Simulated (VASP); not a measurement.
Write the native input for VASP 6.6.1 that does the following.

```yaml
Task: single point
Functional: PBEsol
Potentials_or_basis: VASP PAW PBE potentials, release 64 (Al, O_h)
Cutoff: 1340 eV
k_mesh: 7 × 7 × 7
Occupations: fermi-dirac, width 0.05 eV
Spin: no spin polarisation
Dipole_correction: no
Further_INCAR_settings: ALGO = Normal; EDIFF = 1e-06; NBANDS = 35
```

The structure of Al2O3 lies in POSCAR:

```
Al2O3
1.0
    2.3802500000      1.3742379782      4.3318666667
   -2.3802500000      1.3742379782      4.3318666667
    0.0000000000     -2.7484759565      4.3318666667
Al O
4 6
Direct
    0.8521600000      0.8521600000      0.8521600000
    0.6478400000      0.6478400000      0.6478400000
    0.1478400000      0.1478400000      0.1478400000
    0.3521600000      0.3521600000      0.3521600000
    0.0566800000      0.7500000000      0.4433200000
    0.7500000000      0.4433200000      0.0566800000
    0.4433200000      0.0566800000      0.7500000000
    0.9433200000      0.2500000000      0.5566800000
    0.2500000000      0.5566800000      0.9433200000
    0.5566800000      0.9433200000      0.2500000000
```

The input as run:

INCAR

```
SYSTEM = Al2O3
ALGO = Normal ; EDIFF = 1E-6
ENCUT = 1340 ; GGA = PS
GGA_COMPAT = .FALSE. ; ISIF = 2
ISMEAR = -1 ; LASPH = .TRUE.
LCHARG = .TRUE. ; LELF = .TRUE.
LREAL = .FALSE. ; LVHAR = .TRUE.
LWAVE = .FALSE. ; NBANDS = 35
NELM = 120 ; PREC = Accurate
SIGMA = 0.05
```

KPOINTS

```
k-points
0
G
  7 7 7
  0 0 0
```

Potentials or basis: VASP PAW PBE potentials, release 64 (Al, O_h).

Launch:

```sh
$ cat potpaw_PBE.64/Al/POTCAR potpaw_PBE.64/O_h/POTCAR > POTCAR
$ mpirun -np 1 vasp_std > vasp.out
```

It gave:

```yaml
Pressure: 1.5 GPa
Largest_force: 0.087 eV/Å
Band_gap_on_the_k_mesh: 6.13 eV
```

Caveat: the PAW data sets were made with another functional, which shifts forces and pressure a little.

Wall time 6.7 min on 1 thread of Intel(R) Xeon(R) 6975P-C (Granite Rapids), with other jobs on the host, peak memory 0.76 GiB.
